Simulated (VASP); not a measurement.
Write the native input for VASP 6.6.1 that does the following.

- Task: single point
- Functional: PBE
- Potentials or basis: VASP PAW PBE potentials, release 64 (Ba_sv, Ti_sv, O)
- Cutoff: 520 eV
- k mesh: 2 × 2 × 2
- Occupations: gaussian, width 0.05 eV
- Spin: no spin polarisation
- Dipole correction: no
- Further INCAR settings: LREAL = Auto; ALGO = Normal; EDIFF = 1e-06; NBANDS = 186

The structure of BaTiO3 lies in POSCAR:

```
BaTiO3
1.0
    7.9710000000      0.0000000000      0.0000000000
    0.0000000000      5.6738000000      5.6903000000
    0.0000000000     -5.6738000000      5.6903000000
Ba Ti O
8 8 24
Direct
    0.0000000000      0.0000000000      0.0000000000
    0.0000000000      0.0000000000      0.5000000000
    0.0000000000      0.5000000000      0.0000000000
    0.0000000000      0.5000000000      0.5000000000
    0.5000000000      0.0000000000      0.0000000000
    0.5000000000      0.0000000000      0.5000000000
    0.5000000000      0.5000000000      0.0000000000
    0.5000000000      0.5000000000      0.5000000000
    0.2500000000      0.2562000000      0.2562000000
    0.2500000000      0.2562000000      0.7562000000
    0.2500000000      0.7562000000      0.2562000000
    0.2500000000      0.7562000000      0.7562000000
    0.7500000000      0.2562000000      0.2562000000
    0.7500000000      0.2562000000      0.7562000000
    0.7500000000      0.7562000000      0.2562000000
    0.7500000000      0.7562000000      0.7562000000
    0.0000000000      0.2437000000      0.2437000000
    0.0000000000      0.2437000000      0.7437000000
    0.0000000000      0.7437000000      0.2437000000
    0.0000000000      0.7437000000      0.7437000000
    0.5000000000      0.2437000000      0.2437000000
    0.5000000000      0.2437000000      0.7437000000
    0.5000000000      0.7437000000      0.2437000000
    0.5000000000      0.7437000000      0.7437000000
    0.2500000000      0.2526200000      0.4959200000
    0.2500000000      0.2526200000      0.9959200000
    0.2500000000      0.7526200000      0.4959200000
    0.2500000000      0.7526200000      0.9959200000
    0.7500000000      0.2526200000      0.4959200000
    0.7500000000      0.2526200000      0.9959200000
    0.7500000000      0.7526200000      0.4959200000
    0.7500000000      0.7526200000      0.9959200000
    0.2500000000      0.4959200000      0.2526200000
    0.2500000000      0.4959200000      0.7526200000
    0.2500000000      0.9959200000      0.2526200000
    0.2500000000      0.9959200000      0.7526200000
    0.7500000000      0.4959200000      0.2526200000
    0.7500000000      0.4959200000      0.7526200000
    0.7500000000      0.9959200000      0.2526200000
    0.7500000000      0.9959200000      0.7526200000
```

One way to write it, as run:

INCAR

```
PREC     = Accurate       # precision mode
ENCUT    = 520            # plane-wave cutoff, eV
EDIFF    = 1E-6           # SCF threshold, eV
ISMEAR   = 0              # smearing method
SIGMA    = 0.05           # smearing width, eV
LREAL    = Auto         
LASPH    = True           # aspherical terms in the spheres
NELM     = 60             # most SCF steps
ALGO     = Normal         # electronic algorithm
ISIF     = 2              # what is computed and relaxed
LWAVE    = False          # write WAVECAR
LCHARG   = True           # write CHGCAR
GGA      = PE             # functional
LELF     = True           # ELF
LVHAR    = True         
NBANDS   = 186            # bands
```

KPOINTS

```
Automatic mesh
0
Gamma
  2 2 2
```

Potentials or basis: VASP PAW PBE potentials, release 64 (Ba_sv, Ti_sv, O).

Run with:

```bash
$ cat potpaw_PBE.64/Ba_sv/POTCAR potpaw_PBE.64/Ti_sv/POTCAR potpaw_PBE.64/O/POTCAR > POTCAR
$ mpirun -np 1 vasp_std > vasp.out
```

It gave:

* Pressure: 4.1 GPa
* Largest force: 0.287 eV/Å
* Band gap on the k mesh: 1.84 eV

Caveat: the cell stands under pressure; spin-orbit coupling is left out, which moves the levels of the heavy elements.

It took 24 min on 1 thread of Oxide Virtual Turin-like Processor, on a shared host, peak memory 0.68 GiB.
